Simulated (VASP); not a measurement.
# BaTa (R-3m) in VASP: a series of runs

Runs on BaTa. Level: PBE. Tasks: single point.

Program: VASP 6.6.1. These are calculated values, not measurements. Logs are shortened: lines on timing, memory, paths and dates and some standing lists are left out, and cuts for length are marked.

**1. The cell of the first run**

The structure is trigonal, space group R-3m (No. 166). The conventional cell has a = 3.368 Å, b = 3.368 Å, c = 16.093 Å, α = 90.00°, β = 90.00°, γ = 120.00°. Within 4.4 Å of Ba (site symmetry -3m) lie 6 Ta at 3.31 Å and 6 Ba at 3.37 Å. Ta (site symmetry -3m) has 6 Ba at 3.31 Å and 6 Ta at 3.37 Å within 4.4 Å.

**2. Single point, PBE**

Contents of INCAR:

```
  PREC = Accurate
  ENCUT = 520
  EDIFF = 1E-6
  ISMEAR = 0
  SIGMA = 0.1
  LREAL = F
  LASPH = T
  NELM = 80
  ALGO = Normal
  ISIF = 2
  LWAVE = F
  LCHARG = F
  GGA = PE
  NBANDS = 18
```

Contents of KPOINTS:

```
Automatic mesh
0
Gamma
  6 6 6
```

Contents of POSCAR:

```
BaTa
1.0
    1.6841372298      0.9723370830      5.3642889543
   -1.6841372298      0.9723370830      5.3642889543
    0.0000000000     -1.9446741660      5.3642889543
Ba Ta
1 1
Direct
    0.0000000000      0.0000000000      0.0000000000
    0.5000000000      0.5000000000      0.5000000000
```

Potentials or basis: VASP PAW PBE potentials, release 64 (Ba_sv, Ta_pv).

Launch:

```
$ cat potpaw_PBE.64/Ba_sv/POTCAR potpaw_PBE.64/Ta_pv/POTCAR > POTCAR
$ mpirun -np 1 vasp_std > vasp.out
```

OUTCAR:

```text
PREC = Accurate
   ENCUT = 520
   EDIFF = 1E-6
   ISMEAR = 0
   LREAL = F
   LASPH = T
   NELM = 80
   ISIF = 2
   GGA = PE

 ion  position               nearest neighbor table
   1  0.000  0.000  0.000-   2 3.31   2 3.31   2 3.31   2 3.31   2 3.31   2 3.31
   2  0.500  0.500  0.500-   1 3.31   1 3.31   1 3.31   1 3.31   1 3.31   1 3.31

  LATTYP: Found a trigonal (rhomboedric) cell.
 ALAT       =     5.7059051514
 COS(alpha) =     0.8257648184

  Lattice vectors:

 A1 = (   1.6841372298,   0.9723370830,   5.3642889543)
 A2 = (  -1.6841372298,   0.9723370830,   5.3642889543)
 A3 = (   0.0000000000,  -1.9446741660,   5.3642889543)

Analysis of symmetry for initial positions (statically):
=====================================================================
 Subroutine PRICEL returns:
 Original cell was already a primitive cell.

 Routine SETGRP: Setting up the symmetry group for a
 trigonal (rhombohedral) supercell.

 Subroutine GETGRP returns: Found 12 space group operations
 (whereof 12 operations were pure point group operations)
 out of a pool of 12 trial point group operations.

The static configuration has the point symmetry D_3d.

Analysis of symmetry for dynamics (positions and initial velocities):
=====================================================================
 Subroutine PRICEL returns:
 Original cell was already a primitive cell.

 Routine SETGRP: Setting up the symmetry group for a
 trigonal (rhombohedral) supercell.

 Subroutine GETGRP returns: Found 12 space group operations
 (whereof 12 operations were pure point group operations)
 out of a pool of 12 trial point group operations.

The dynamic configuration has the point symmetry D_3d.

 Subroutine INISYM returns: Found 12 space group operations
 (whereof 12 operations are pure point group operations),
 and found     1 'primitive' translations

----------------------------------------------------------------------------------------

                                     Primitive cell

  volume of cell :      52.7057

  direct lattice vectors                    reciprocal lattice vectors
     1.684137230  0.972337083  5.364288954     0.296887921  0.171408321  0.062139332
    -1.684137230  0.972337083  5.364288954    -0.296887921  0.171408321  0.062139332
     0.000000000 -1.944674166  5.364288954     0.000000000 -0.342816642  0.062139332

  length of vectors
     5.705905151  5.705905151  5.705905151     0.348402851  0.348402851  0.348402851

  position of ions in fractional coordinates (direct lattice)
     0.000000000  0.000000000  0.000000000
     0.500000000  0.500000000  0.500000000

  ion indices of the primitive-cell ions
   primitive index   ion index
                 1           1
                 2           2

----------------------------------------------------------------------------------------

 KPOINTS: Automatic mesh

Automatic generation of k-mesh.
 Grid dimensions read from file:
 generate k-points for:    6    6    6

 Generating k-lattice:

  Cartesian coordinates                     Fractional coordinates (reciprocal lattice)
     0.049481320  0.028568053  0.010356555     0.166666667 -0.000000000  0.000000000
    -0.049481320  0.028568053  0.010356555    -0.000000000  0.166666667  0.000000000
     0.000000000 -0.057136107  0.010356555     0.000000000  0.000000000  0.166666667

  Length of vectors
     0.058067142  0.058067142  0.058067142

  Shift w.r.t. Gamma in fractional coordinates (k-lattice)
     0.000000000  0.000000000  0.000000000

 Subroutine IBZKPT returns following result:
 ===========================================

 Found     32 irreducible k-points:

 Following reciprocal coordinates:
            Coordinates               Weight
  0.000000  0.000000  0.000000      1.000000
  0.166667  0.000000  0.000000      6.000000
  0.333333 -0.000000  0.000000      6.000000
  0.500000 -0.000000  0.000000      3.000000
  0.166667  0.166667  0.000000      6.000000
  0.333333  0.166667  0.000000     12.000000
[... 16 lines left out ...]
  0.500000  0.500000  0.166667      6.000000
 -0.333333  0.500000  0.166667     12.000000
 [... further k-points ...]
   k-points           NKPTS =     32   k-points in BZ     NKDIM =     32   number of bands    NBANDS=     18
   number of dos      NEDOS =    301   number of ions     NIONS =      2
   total plane-waves  NPLWV =  74088
   dimension x,y,z NGX =    42 NGY =   42 NGZ =   42
   dimension x,y,z NGXF=    84 NGYF=   84 NGZF=   84
   ions per type =               1   1
   NGX,Y,Z   is equivalent  to a cutoff of  12.24, 12.24, 12.24 a.u.
   NGXF,Y,Z  is equivalent  to a cutoff of  24.47, 24.47, 24.47 a.u.
 SYSTEM =  unknown system
   PREC   = accura    normal or accurate (medium, high low for compatibility)
   ISTART =      0    job   : 0-new  1-cont  2-samecut
   ICHARG =      2    charge: 1-file 2-atom 10-const
   ISPIN  =      1    spin polarized calculation?
   LNONCOLLINEAR =      F non collinear calculations
   LSORBIT =      F    spin-orbit coupling
   LASPH  =      T    aspherical Exc in radial PAW
   ENCUT  =  520.0 eV  38.22 Ry    6.18 a.u.  10.61 10.61 10.61*2*pi/ulx,y,z
   NELM   =     80;   NELMIN=  2; NELMDL= -5     # of ELM steps
   EDIFF  = 0.1E-05   stopping-criterion for ELM
   LREAL  =      F    real-space projection
   EDIFFG = 0.1E-04   stopping-criterion for IOM
   NSW    =      0    number of steps for IOM
   IBRION =     -1    ionic relax: 0-MD 1-quasi-New 2-CG
   NFREE  =      0    steps in history (QN), initial steepest desc. (CG)
   ISIF   =      2    stress and relaxation
   ISYM   =      2    0-nonsym 1-usesym 2-fastsym
   POTIM  = 0.5000    time-step for ionic-motion
   TEBEG  =    0.0;   TEEND  =   0.0 temperature during run
   PSTRESS=    0.0 pullay stress
   NELECT =      21.0000    total number of electrons
   NUPDOWN=      -1.0000    fix difference up-down
   EMIN   =  10.00;   EMAX   =-10.00  energy-range for DOS
   EFERMI =   0.00;   METHOD = LEGACY
   ISMEAR =     0;   SIGMA  =   0.10  broadening in eV -4-tet -1-fermi 0-gaus
   EFERMI_NEDOS =   21; number of points for ismear=-14 and -15
   IALGO  =     38    algorithm
   IMIX   =      4    mixing-type and parameters
     AMIX     =   0.40;   BMIX     =  1.00
     AMIX_MAG =   1.60;   BMIX_MAG =  1.00
  volume/ion in A,a.u.               =      26.35       177.84
  Fermi-wavevector in a.u.,A,eV,Ry     =   1.204653  2.276464 19.744627  1.451189
  Thomas-Fermi vector in A             =   2.340372
   LORBIT       =      0    0 simple, 1 ext, 2 COOP (PROOUT), +10 PAW based schemes
   GGA     = PE    functional components
   LHFCALC =     F    Hartree Fock is set to
   AEXX    =    0.0000 exact exchange contribution
   IVDW    =     0    specifies the selected vdW correction
   LEPSILON=     F    determine dielectric tensor
   LRPA    =     F    only Hartree local field effects (RPA)
 non-spin polarized calculation
 Gauss-broadening in eV      SIGMA  =   0.10
  energy-cutoff  :      520.00
  volume of cell :       52.71
 maximum number of plane-waves:      1435
   NGX = 21   NGY = 21   NGZ = 21

 number of electron      21.0000000 magnetization

 Free energy of the ion-electron system (eV)
  ---------------------------------------------------
  ext. energy  EPLUGINS =         0.00000000
  ---------------------------------------------------
  free energy    TOTEN  =       -10.68073716 eV

  energy without entropy =      -10.66619993  energy(sigma->0) =      -10.67346854

 E-fermi :   4.6144     XC(G=0): -10.7745

 val. band max:        4.6127926855   @ k =   0.5000   0.5000   0.1667
 cond. band min:       4.6686316047   @ k =  -0.3333   0.1667  -0.0000
 fundamental gap:      0.0558389192
 Fermi energy:         4.6143576524

 k-point     1 :       0.0000    0.0000    0.0000
  band No.  band energies     occupation
      1     -30.2399      2.00000
      2     -29.9928      2.00000
      3     -29.9928      2.00000
      4     -23.5840      2.00000
      5      -8.9021      2.00000
      6      -7.0093      2.00000
[... 10 lines left out ...]
     17       8.8450      0.00000
     18      12.7890      0.00000

 k-point     2 :       0.1667    0.0000    0.0000
  band No.  band energies     occupation
      1     -30.2321      2.00000
      2     -30.0485      2.00000
      3     -30.0063      2.00000
      4     -23.4278      2.00000
      5      -8.7695      2.00000
      6      -8.0453      2.00000
[... 10 lines left out ...]
     17       9.6214      0.00000
     18      11.6858      0.00000

 k-point     3 :       0.3333   -0.0000    0.0000
  band No.  band energies     occupation
      1     -30.2164      2.00000
      2     -30.1582      2.00000
      3     -30.0331      2.00000
      4     -23.0908      2.00000
      5      -9.7106      2.00000
      6      -8.4772      2.00000
[... 10 lines left out ...]
     17      10.1547      0.00000
     18      12.0535      0.00000

 k-point     4 :       0.5000   -0.0000    0.0000
  band No.  band energies     occupation
      1     -30.2127      2.00000
      2     -30.2080      2.00000
      3     -30.0465      2.00000
      4     -22.9075      2.00000
      5     -10.4342      2.00000
      6      -8.3159      2.00000
[... 375 lines left out ...]
      4     -22.9155      2.00000
      5     -10.0456      2.00000
      6      -8.4040      2.00000
[... 10 lines left out ...]
     17      10.0005      0.00000
     18      13.0177      0.00000

 k-point    23 :       0.5000    0.5000    0.1667
  band No.  band energies     occupation
      1     -30.2180      2.00000
      2     -30.1573      2.00000
      3     -30.0332      2.00000
      4     -23.0903      2.00000
      5      -9.6537      2.00000
      6      -8.4826      2.00000
[... 10 lines left out ...]
     17      10.6373      0.00000
     18      11.7299      0.00000

 k-point    24 :      -0.3333    0.5000    0.1667
  band No.  band energies     occupation
      1     -30.2089      2.00000
      2     -30.1836      2.00000
      3     -30.0750      2.00000
      4     -22.9156      2.00000
      5     -10.0109      2.00000
      6      -8.4120      2.00000
[... 10 lines left out ...]
     17      10.4989      0.00000
     18      12.1448      0.00000

 [... further k-points ...]

------------------------ aborting loop because EDIFF is reached ----------------------------------------

  FORCE on cell =-STRESS in cart. coord.  units (eV):
  Direction    XX          YY          ZZ          XY          YZ          ZX
  --------------------------------------------------------------------------------------
  -------------------------------------------------------------------------------------
  Total        0.3949148      0.3949148      2.5505057      0.0000000     -0.0000000      0.0000000
  in kB       12.0048363     12.0048363     77.5316700      0.0000000     -0.0000000      0.0000000
  external PRESSURE =      33.8471142 kB  Pullay stress =       0.0000000 kB

 VOLUME and BASIS-vectors are now :
 -----------------------------------------------------------------------------
  energy-cutoff  :      520.00
  volume of cell :       52.71
      direct lattice vectors                 reciprocal lattice vectors
     1.684137230  0.972337083  5.364288954     0.296887921  0.171408321  0.062139332
    -1.684137230  0.972337083  5.364288954    -0.296887921  0.171408321  0.062139332
     0.000000000 -1.944674166  5.364288954     0.000000000 -0.342816642  0.062139332

 POSITION                                       TOTAL-FORCE (eV/Angst)
 -----------------------------------------------------------------------------------
      0.00000      0.00000      0.00000        -0.000000      0.000000      0.000000
      0.00000      0.00000      8.04643         0.000000     -0.000000     -0.000000
 -----------------------------------------------------------------------------------
    total drift:                                0.000000     -0.000000     -0.000000

  FREE ENERGIE OF THE ION-ELECTRON SYSTEM (eV)
  ---------------------------------------------------
  free  energy   TOTEN  =       -10.6807371570 eV

  energy  without entropy=      -10.6661999292  energy(sigma->0) =      -10.67346854
```

Wall time 86 s (1 thread of AMD EPYC 9755, shared host); peak memory 0.22 GiB.

Results:

```yaml
Free_energy: -10.6807 eV
Pressure: 3.4 GPa
Band_gap_on_the_k_mesh: zero (an odd number of electrons rules out a gap without spin polarisation)
```

Levels at points of the mesh, in eV from the Fermi level:
```csv
k point,band 7,band 8,band 9,band 10,band 11,band 12,band 13,band 14
"(0.00, 0.00, 0.00)",-11.62,-5.53,-1.58,0.31,0.31,1.08,1.08,1.62
"(0.50, 0.00, 0.00)",-12.45,-2.20,-1.30,-0.91,-0.18,0.48,1.07,1.45
"(0.50, 0.50, 0.00)",-12.42,-3.54,-2.18,-2.10,0.47,1.30,1.40,3.62
"(0.50, 0.50, 0.50)",-11.64,-4.06,-0.88,0.36,0.54,0.54,1.00,1.91
```

Caveat: the k points lie up to 0.36 Å⁻¹ apart, too coarse for converged energies and pressures of a metal; spin-orbit coupling is left out, which moves the levels of the heavy elements.

**3. Single point, PBE**

This run uses another cell than the first one, of 27.00 Å³/atom.

Contents of INCAR:

```
SYSTEM = BaTa
  ALGO = Fast
  EDIFF = 1E-7
  ENCUT = 520
  GGA = PE
  ISIF = 2
  ISMEAR = 0
  LASPH = .TRUE.
  LCHARG = .FALSE.
  LREAL = .FALSE.
  LWAVE = .FALSE.
  NBANDS = 18
  NELM = 100
  PREC = Accurate
  SIGMA = 0.1
```

Contents of KPOINTS:

```
k-points
0
G
  18 18 18
  0 0 0
```

Contents of POSCAR:

```
BaTa
1.0
    1.6120730593      0.9307308147      5.9976021520
   -1.6120730593      0.9307308147      5.9976021520
    0.0000000000     -1.8614616295      5.9976021520
Ba Ta
1 1
Direct
    0.0000000000      0.0000000000      0.0000000000
    0.5000000000      0.5000000000      0.5000000000
```

Potentials or basis: VASP PAW PBE potentials, release 64 (Ba_sv, Ta_pv).

Launch:

```
$ cat potpaw_PBE.64/Ba_sv/POTCAR potpaw_PBE.64/Ta_pv/POTCAR > POTCAR
$ mpirun -np 1 vasp_std > vasp.out
```

It took 71 min on 1 thread of AMD EPYC 9755, shared host; peak memory 0.77 GiB.

It converged, with:

| Quantity | Value |
| --- | --- |
| Free energy | -10.8793 eV |
| Pressure | 1.8 GPa |
| Band gap on the k mesh | zero (an odd number of electrons rules out a gap without spin polarisation) |

Stress tensor (GPa, compression positive):
```
1.81 0.00 0.00
0.00 1.81 0.00
0.00 0.00 1.63
```

Levels at points of the mesh, in eV from the Fermi level:
```tsv
k point	band 8	band 9	band 10	band 11	band 12	band 13	band 14	band 15
(0.00, 0.00, 0.00)	-5.68	-1.28	0.68	0.73	0.73	2.11	2.11	2.14
(0.50, 0.00, 0.00)	-2.41	-1.27	-1.20	-0.76	0.51	0.91	1.90	4.42
(0.50, 0.50, 0.00)	-3.25	-2.10	-1.88	0.15	1.38	1.41	4.40	4.42
(0.50, 0.50, 0.50)	-4.73	-1.11	0.17	0.37	0.80	0.80	2.63	2.63
```

Caveat: spin-orbit coupling is left out, which moves the levels of the heavy elements.

The gap in the log of VASP goes by the Fermi energy; the results here count the filled bands.